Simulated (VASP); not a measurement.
Te2MoPtS2 (an interface model), 6 atoms in the cell. The cell holds layers of an interface, 6 atoms: a = 3.517 Å, b = 3.517 Å, c = 24.280 Å, α = 90.00°, β = 90.00°, γ = 120.00°. 

| Item | Value |
| --- | --- |
| Program | VASP 6.6.1 |
| Task | single point |
| Functional | PBEsol |
| Dispersion | D4 |
| Potentials or basis | VASP PAW PBE potentials, release 64 (Te, Mo_sv, S, Pt) |
| Cutoff | 400 eV |
| k mesh | 12 × 12 × 1 |
| Occupations | gaussian, width 0.04 eV |
| Spin | no spin polarisation |
| Dipole correction | yes |
| Further INCAR settings | ALGO = Normal; EDIFF = 1e-06; NBANDS = 33; NELMDL = -8 |

Potentials or basis: VASP PAW PBE potentials, release 64 (Te, Mo_sv, S, Pt).

Run with:

```console
$ cat potpaw_PBE.64/Te/POTCAR potpaw_PBE.64/Mo_sv/POTCAR potpaw_PBE.64/S/POTCAR potpaw_PBE.64/Pt/POTCAR > POTCAR
$ mpirun -np 1 vasp_std > vasp.out
```

Hardware: 1 thread of Intel Xeon 8481C, on a shared host.

Question: Estimate the wall time of this run.

Answer: Wall time 5.8 min on 1 thread of Intel Xeon 8481C, on a shared host, peak memory 0.37 GiB. Counts: scf iterations 27, k points 19.
